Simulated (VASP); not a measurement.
# Fe (P6/mmm) in VASP: a series of runs

Fe is run at these levels: revPBE; tasks: single point.

Everything below comes from runs of VASP 6.6.1. Logs are shortened: lines on timing, memory, paths and dates and some standing lists are left out, and cuts for length are marked.

**1. The cell of the first run**

The structure is hexagonal, space group P6/mmm (No. 191). The conventional cell has a = 3.979 Å, b = 3.979 Å, c = 2.501 Å, α = 90.00°, β = 90.00°, γ = 120.00°. Within 3.3 Å of Fe (site symmetry 6/mmm) lie 14 Fe at 2.50 to 2.62 Å. Within 3.0 Å of Fe (site symmetry -6m2) lie 11 Fe at 2.30 to 2.62 Å.

This isn't the form of Fe at room conditions, which is bcc.

**2. Single point, revPBE (11.43 Å³/atom)**

Input file INCAR:

```
SYSTEM = Fe
ALGO = Normal ; EDIFF = 1E-6
ENCUT = 520 ; GGA = RE
ISIF = 2 ; ISMEAR = -1
LASPH = .True. ; LCHARG = .True.
LELF = .True. ; LREAL = .False.
LVHAR = .True. ; LWAVE = .False.
NBANDS = 19 ; NELM = 80
PREC = Accurate ; SIGMA = 0.1
```

Input file KPOINTS:

```
k-points
0
Gamma
  11 11 14
  0 0 0
```

Input file POSCAR:

```
Fe
1.0
    3.9794725386      0.0000000000      0.0000000000
   -1.9897362693      3.4463243121      0.0000000000
    0.0000000000      0.0000000000      2.5012396903
Fe
3
Direct
    0.0000000000      0.0000000000      0.0000000000
    0.3333333333      0.6666666667      0.5000000000
    0.6666666667      0.3333333333      0.5000000000
```

Potentials or basis: VASP PAW PBE potentials, release 64 (Fe).

Run with:

```
cat potpaw_PBE.64/Fe/POTCAR > POTCAR
mpirun -np 1 vasp_std > vasp.out
```

OUTCAR:

```text
SYSTEM = Fe
   EDIFF = 1E-6
   ENCUT = 520
   GGA = RE
   ISIF = 2
   ISMEAR = -1
   LASPH = .True.
   LREAL = .False.
   NELM = 80
   PREC = Accurate

 ion  position               nearest neighbor table
   1  0.000  0.000  0.000-   2 2.62   3 2.62   2 2.62   3 2.62   3 2.62   3 2.62   2 2.62   2 2.62
                             3 2.62   3 2.62   2 2.62   2 2.62
   2  0.333  0.667  0.500-   3 2.30   3 2.30   3 2.30   1 2.62   1 2.62   1 2.62   1 2.62   1 2.62
                             1 2.62
   3  0.667  0.333  0.500-   2 2.30   2 2.30   2 2.30   1 2.62   1 2.62   1 2.62   1 2.62   1 2.62
                             1 2.62

  LATTYP: Found a hexagonal cell.
 ALAT       =     3.9794725386
 C/A-ratio  =     0.6285354820

  Lattice vectors:

 A1 = (   3.9794725386,   0.0000000000,   0.0000000000)
 A2 = (  -1.9897362693,   3.4463243121,   0.0000000000)
 A3 = (   0.0000000000,   0.0000000000,   2.5012396903)

Analysis of symmetry for initial positions (statically):
=====================================================================
 Subroutine PRICEL returns:
 Original cell was already a primitive cell.

 Routine SETGRP: Setting up the symmetry group for a
 hexagonal supercell.

 Subroutine GETGRP returns: Found 24 space group operations
 (whereof 24 operations were pure point group operations)
 out of a pool of 24 trial point group operations.

The static configuration has the point symmetry D_6h.

Analysis of symmetry for dynamics (positions and initial velocities):
=====================================================================
 Subroutine PRICEL returns:
 Original cell was already a primitive cell.

 Routine SETGRP: Setting up the symmetry group for a
 hexagonal supercell.

 Subroutine GETGRP returns: Found 24 space group operations
 (whereof 24 operations were pure point group operations)
 out of a pool of 24 trial point group operations.

The dynamic configuration has the point symmetry D_6h.

 Subroutine INISYM returns: Found 24 space group operations
 (whereof 24 operations are pure point group operations),
 and found     1 'primitive' translations

----------------------------------------------------------------------------------------

                                     Primitive cell

  volume of cell :      34.3034

  direct lattice vectors                    reciprocal lattice vectors
     3.979472539  0.000000000  0.000000000     0.251289584  0.145082109  0.000000000
    -1.989736269  3.446324312  0.000000000     0.000000000  0.290164218  0.000000000
     0.000000000  0.000000000  2.501239690     0.000000000  0.000000000  0.399801748

  length of vectors
     3.979472539  3.979472539  2.501239690     0.290164218  0.290164218  0.399801748

  position of ions in fractional coordinates (direct lattice)
     0.000000000  0.000000000  0.000000000
     0.333333333  0.666666667  0.500000000
     0.666666667  0.333333333  0.500000000

  ion indices of the primitive-cell ions
   primitive index   ion index
                 1           1
                 2           2
                 3           3

----------------------------------------------------------------------------------------

 KPOINTS: k-points

Automatic generation of k-mesh.
 Grid dimensions read from file:
 generate k-points for:   11   11   14

 Generating k-lattice:

  Cartesian coordinates                     Fractional coordinates (reciprocal lattice)
     0.022844508  0.013189283  0.000000000     0.090909091  0.000000000  0.000000000
     0.000000000  0.026378565  0.000000000     0.000000000  0.090909091  0.000000000
     0.000000000  0.000000000  0.028557268     0.000000000  0.000000000  0.071428571

  Length of vectors
     0.026378565  0.026378565  0.028557268

  Shift w.r.t. Gamma in fractional coordinates (k-lattice)
     0.000000000  0.000000000  0.000000000

 Subroutine IBZKPT returns following result:
 ===========================================

 Found    128 irreducible k-points:

 Following reciprocal coordinates:
            Coordinates               Weight
  0.000000  0.000000  0.000000      1.000000
  0.090909  0.000000  0.000000      6.000000
  0.181818  0.000000  0.000000      6.000000
  0.272727  0.000000  0.000000      6.000000
  0.363636  0.000000  0.000000      6.000000
  0.454545  0.000000  0.000000      6.000000
[... 16 lines left out ...]
  0.090909  0.090909  0.071429     12.000000
  0.181818  0.090909  0.071429     24.000000
 [... further k-points ...]
   k-points           NKPTS =    128   k-points in BZ     NKDIM =    128   number of bands    NBANDS=     19
   number of dos      NEDOS =    301   number of ions     NIONS =      3
   total plane-waves  NPLWV =  18000
   dimension x,y,z NGX =    30 NGY =   30 NGZ =   20
   dimension x,y,z NGXF=    60 NGYF=   60 NGZF=   40
   ions per type =               3
   NGX,Y,Z   is equivalent  to a cutoff of  12.53, 12.53, 13.29 a.u.
   NGXF,Y,Z  is equivalent  to a cutoff of  25.07, 25.07, 26.59 a.u.
 SYSTEM =  Fe
   PREC   = accura    normal or accurate (medium, high low for compatibility)
   ISTART =      0    job   : 0-new  1-cont  2-samecut
   ICHARG =      2    charge: 1-file 2-atom 10-const
   ISPIN  =      1    spin polarized calculation?
   LNONCOLLINEAR =      F non collinear calculations
   LSORBIT =      F    spin-orbit coupling
   LASPH  =      T    aspherical Exc in radial PAW
   ENCUT  =  520.0 eV  38.22 Ry    6.18 a.u.   7.40  7.40  4.65*2*pi/ulx,y,z
   NELM   =     80;   NELMIN=  2; NELMDL= -5     # of ELM steps
   EDIFF  = 0.1E-05   stopping-criterion for ELM
   LREAL  =      F    real-space projection
   EDIFFG = 0.1E-04   stopping-criterion for IOM
   NSW    =      0    number of steps for IOM
   IBRION =     -1    ionic relax: 0-MD 1-quasi-New 2-CG
   NFREE  =      0    steps in history (QN), initial steepest desc. (CG)
   ISIF   =      2    stress and relaxation
   ISYM   =      2    0-nonsym 1-usesym 2-fastsym
   POTIM  = 0.5000    time-step for ionic-motion
   TEBEG  =    0.0;   TEEND  =   0.0 temperature during run
   PSTRESS=    0.0 pullay stress
   NELECT =      24.0000    total number of electrons
   NUPDOWN=      -1.0000    fix difference up-down
   EMIN   =  10.00;   EMAX   =-10.00  energy-range for DOS
   EFERMI =   0.00;   METHOD = LEGACY
   ISMEAR =    -1;   SIGMA  =   0.10  broadening in eV -4-tet -1-fermi 0-gaus
   EFERMI_NEDOS =   21; number of points for ismear=-14 and -15
   IALGO  =     38    algorithm
   IMIX   =      4    mixing-type and parameters
     AMIX     =   0.40;   BMIX     =  1.00
     AMIX_MAG =   1.60;   BMIX_MAG =  1.00
  volume/ion in A,a.u.               =      11.43        77.16
  Fermi-wavevector in a.u.,A,eV,Ry     =   1.453337  2.746408 28.738058  2.112188
  Thomas-Fermi vector in A             =   2.570615
   LORBIT       =      0    0 simple, 1 ext, 2 COOP (PROOUT), +10 PAW based schemes
   GGA     = RE    functional components
   LHFCALC =     F    Hartree Fock is set to
   AEXX    =    0.0000 exact exchange contribution
   IVDW    =     0    specifies the selected vdW correction
   LEPSILON=     F    determine dielectric tensor
   LRPA    =     F    only Hartree local field effects (RPA)
 non-spin polarized calculation
  energy-cutoff  :      520.00
  volume of cell :       34.30
 maximum number of plane-waves:       945
 NGX is ok and might be reduce to    30
   NGX = 15   NGY = 15   NGZ =  9

 number of electron      23.9999994 magnetization

 Free energy of the ion-electron system (eV)
  ---------------------------------------------------
  ext. energy  EPLUGINS =         0.00000000
  ---------------------------------------------------
  free energy    TOTEN  =       -22.57429151 eV

  energy without entropy =      -22.36835734  energy(sigma->0) =      -22.47132443

 E-fermi :   5.8687     XC(G=0): -13.0538

 val. band max:        5.8651786284   @ k =   0.1818   0.0909   0.5000
 cond. band min:       5.8775819059   @ k =   0.1818   0.0909   0.0714
 fundamental gap:      0.0124032775
 Fermi energy:         5.8686668286

 k-point     1 :       0.0000    0.0000    0.0000
  band No.  band energies     occupation
      1      -2.4704      2.00000
      2       2.0517      2.00000
      3       3.3623      2.00000
      4       3.3623      2.00000
      5       3.4075      2.00000
      6       3.4075      2.00000
[... 11 lines left out ...]
     18      13.1383      0.00000
     19      13.1383      0.00000

 k-point     2 :       0.0909    0.0000    0.0000
  band No.  band energies     occupation
      1      -2.3541      2.00000
      2       2.0714      2.00000
      3       3.0225      2.00000
      4       3.1782      2.00000
      5       3.4495      2.00000
      6       3.7104      2.00000
[... 11 lines left out ...]
     18      11.7565      0.00000
     19      13.9742      0.00000

 k-point     3 :       0.1818    0.0000    0.0000
  band No.  band energies     occupation
      1      -2.0108      2.00000
      2       2.0711      2.00000
      3       2.6495      2.00000
      4       3.0840      2.00000
      5       3.1941      2.00000
      6       3.9627      2.00000
[... 11 lines left out ...]
     18      10.4624      0.00000
     19      13.9963      0.00000

 k-point     4 :       0.2727    0.0000    0.0000
  band No.  band energies     occupation
      1      -1.4592      2.00000
      2       1.8745      2.00000
      3       2.3955      2.00000
      4       2.9297      2.00000
      5       3.0851      2.00000
      6       3.8893      2.00000
[... 407 lines left out ...]
     18       7.6208      0.00000
     19      13.8452      0.00000

 k-point    23 :       0.0909    0.0909    0.0714
  band No.  band energies     occupation
      1      -1.9926      2.00000
      2       2.1725      2.00000
      3       2.8019      2.00000
      4       2.8619      2.00000
      5       3.5684      2.00000
      6       3.6308      2.00000
[... 11 lines left out ...]
     18      10.6633      0.00000
     19      14.8207      0.00000

 k-point    24 :       0.1818    0.0909    0.0714
  band No.  band energies     occupation
      1      -1.5498      2.00000
      2       2.0639      2.00000
      3       2.5019      2.00000
      4       2.7923      2.00000
      5       3.4082      2.00000
      6       3.8775      2.00000
[... 11 lines left out ...]
     18       9.6125      0.00000
     19      14.6056      0.00000

 [... further k-points ...]

------------------------ aborting loop because EDIFF is reached ----------------------------------------

  FORCE on cell =-STRESS in cart. coord.  units (eV):
  Direction    XX          YY          ZZ          XY          YZ          ZX
  --------------------------------------------------------------------------------------
  -------------------------------------------------------------------------------------
  Total       -3.7061169     -3.7061169     -3.4153449     -0.0000000      0.0000000      0.0000000
  in kB     -173.0982684   -173.0982684   -159.5174434     -0.0000000      0.0000000      0.0000000
  external PRESSURE =    -168.5713268 kB  Pullay stress =       0.0000000 kB

 VOLUME and BASIS-vectors are now :
 -----------------------------------------------------------------------------
  energy-cutoff  :      520.00
  volume of cell :       34.30
      direct lattice vectors                 reciprocal lattice vectors
     3.979472539  0.000000000  0.000000000     0.251289584  0.145082109  0.000000000
    -1.989736269  3.446324312  0.000000000     0.000000000  0.290164218  0.000000000
     0.000000000  0.000000000  2.501239690     0.000000000  0.000000000  0.399801748

 POSITION                                       TOTAL-FORCE (eV/Angst)
 -----------------------------------------------------------------------------------
      0.00000      0.00000      0.00000        -0.000000      0.000000      0.000000
     -0.00000      2.29755      1.25062         0.000000     -0.000000      0.000000
      1.98974      1.14877      1.25062        -0.000000      0.000000      0.000000
 -----------------------------------------------------------------------------------
    total drift:                               -0.000000      0.000000      0.000000

  FREE ENERGIE OF THE ION-ELECTRON SYSTEM (eV)
  ---------------------------------------------------
  free  energy   TOTEN  =       -22.5742915095 eV

  energy  without entropy=      -22.3683573441  energy(sigma->0) =      -22.47132443
```

It took 2 min on 1 thread of Intel Xeon 8259CL, shared host; peak memory 0.2 GiB.

Results:

```
Free energy            : -22.5743 eV
Pressure               : -16.9 GPa
Band gap on the k mesh : zero (bands 12 and 13 overlap by 1.28 eV)
```

Caveat: the cell stands under tension; the PAW data sets were made with another functional, which shifts forces and pressure a little; the run has no spin polarisation. Spin polarisation is off, so any magnetic state and its effect on volume and gap are missing.

**3. Single point, revPBE (11.86 Å³/atom)**

This run uses another cell than the first one, of 11.86 Å³/atom.

Input file INCAR:

```
PREC     = Accurate       # precision mode
ENCUT    = 520            # plane-wave cutoff, eV
EDIFF    = 1E-6           # SCF threshold, eV
ISMEAR   = -1             # smearing method
SIGMA    = 0.1            # smearing width, eV
LREAL    = F              # projectors in reciprocal space
LASPH    = T              # aspherical terms in the spheres
NELM     = 80             # most SCF steps
ALGO     = Normal         # electronic algorithm
ISIF     = 2              # what is computed and relaxed
LWAVE    = F              # write WAVECAR
LCHARG   = F              # write CHGCAR
GGA      = RE             # functional
NBANDS   = 19             # bands
```

Input file KPOINTS:

```
regular mesh
0
Gamma
  11 11 14
```

Input file POSCAR:

```
Fe
1.0
    4.0280074749      0.0000000000      0.0000000000
   -2.0140037374      3.4883567999      0.0000000000
    0.0000000000      0.0000000000      2.5317456199
Fe
3
Direct
    0.0000000000      0.0000000000      0.0000000000
    0.3333333333      0.6666666667      0.5000000000
    0.6666666667      0.3333333333      0.5000000000
```

Potentials or basis: VASP PAW PBE potentials, release 64 (Fe).

Run with:

```
cat potpaw_PBE.64/Fe/POTCAR > POTCAR
mpirun -np 1 vasp_std > vasp.out
```

Run time: 1.9 min. Hardware: 1 thread of Intel Xeon 8259CL, shared host; peak memory 0.2 GiB.

It converged, with:

* Free energy: -22.4153 eV
* Pressure: -22.6 GPa
* Band gap on the k mesh: zero (bands 12 and 13 overlap by 1.21 eV)

Stress tensor (GPa, compression positive):
```
-23.27   0.00   0.00
  0.00 -23.27   0.00
  0.00   0.00 -21.31
```

Levels at points of the mesh, in eV from the Fermi level:
```csv
k point,band 10,band 11,band 12,band 13,band 14,band 15
"(0.00, 0.00, 0.00)",-1.08,-0.69,-0.69,-0.62,-0.62,0.78
"(0.00, 0.00, 0.50)",-1.04,0.35,0.35,0.63,0.63,1.14
```

Caveat: the cell stands under tension; the PAW data sets were made with another functional, which shifts forces and pressure a little; the run has no spin polarisation.

**4. Single point, revPBE**

This run uses another cell than the first one, of 10.59 Å³/atom.

Input file INCAR:

```
PREC = Accurate
ENCUT = 520
EDIFF = 1E-6
ISMEAR = -1
SIGMA = 0.1
LREAL = False
LASPH = True
NELM = 80
ALGO = Normal
ISIF = 2
LWAVE = False
LCHARG = False
GGA = RE
NBANDS = 19
```

Input file KPOINTS:

```
Automatic mesh
0
Gamma
  12 12 17
```

Input file POSCAR:

```
Fe
1.0
    3.8786827639      0.0000000000      0.0000000000
   -1.9393413819      3.3590378067      0.0000000000
    0.0000000000      0.0000000000      2.4378897406
Fe
3
Direct
    0.0000000000      0.0000000000      0.0000000000
    0.3333333333      0.6666666667      0.5000000000
    0.6666666667      0.3333333333      0.5000000000
```

Run with:

```
cat potpaw_PBE.64/Fe/POTCAR > POTCAR
mpirun -np 1 vasp_std > vasp.out
```

Wall time 2 min (1 thread of Intel Xeon 8259CL, shared host); peak memory 0.2 GiB.

Results (log left out):

```
Free energy            : -22.7233 eV
Pressure               : -0.5 GPa
Band gap on the k mesh : zero (bands 12 and 13 overlap by 1.39 eV)
```

Stress tensor (GPa, compression positive):
```
-0.41  0.00  0.00
 0.00 -0.41  0.00
 0.00  0.00 -0.57
```

Levels at points of the mesh, in eV from the Fermi level:
| k point | band 8 | band 9 | band 10 | band 11 | band 12 | band 13 | band 14 | band 15 | band 16 | band 17 |
| --- | --- | --- | --- | --- | --- | --- | --- | --- | --- | --- |
| (0.00, 0.00, 0.00) | -1.72 | -1.28 | -1.28 | -0.83 | -0.83 | -0.75 | -0.75 | 0.92 | 0.92 | 7.76 |
| (0.50, 0.00, 0.00) | -1.72 | -1.59 | -0.69 | -0.63 | 0.24 | 0.45 | 0.49 | 0.49 | 0.69 | 0.78 |

Caveat: the PAW data sets were made with another functional, which shifts forces and pressure a little; the run has no spin polarisation.

**5. The runs side by side**

| cell | k mesh | gap on the mesh (eV) | pressure (GPa) |
| --- | --- | --- | --- |
| a = 3.979, b = 3.979, c = 2.501 Å, angles 90.0, 90.0, 120.0°, 3 atoms | 11 × 11 × 14 | none | -16.9 |
| a = 4.028, b = 4.028, c = 2.532 Å, angles 90.0, 90.0, 120.0°, 3 atoms | 11 × 11 × 14 | none | -22.6 |
| a = 3.879, b = 3.879, c = 2.438 Å, angles 90.0, 90.0, 120.0°, 3 atoms | 12 × 12 × 17 | none | -0.5 |

Alike in all rows: task single point; level revPBE; potentials or basis VASP PAW PBE potentials, release 64 (Fe); no spin polarisation; cutoff (eV) 520; smearing fermi-dirac 0.1 eV.

Caveats: the PAW data sets were made with another functional, which shifts forces and pressure a little; the run has no spin polarisation; the cell stands under tension (at least some runs).

Total energies depend on the potentials used, so only differences within one code and one set of settings carry meaning.
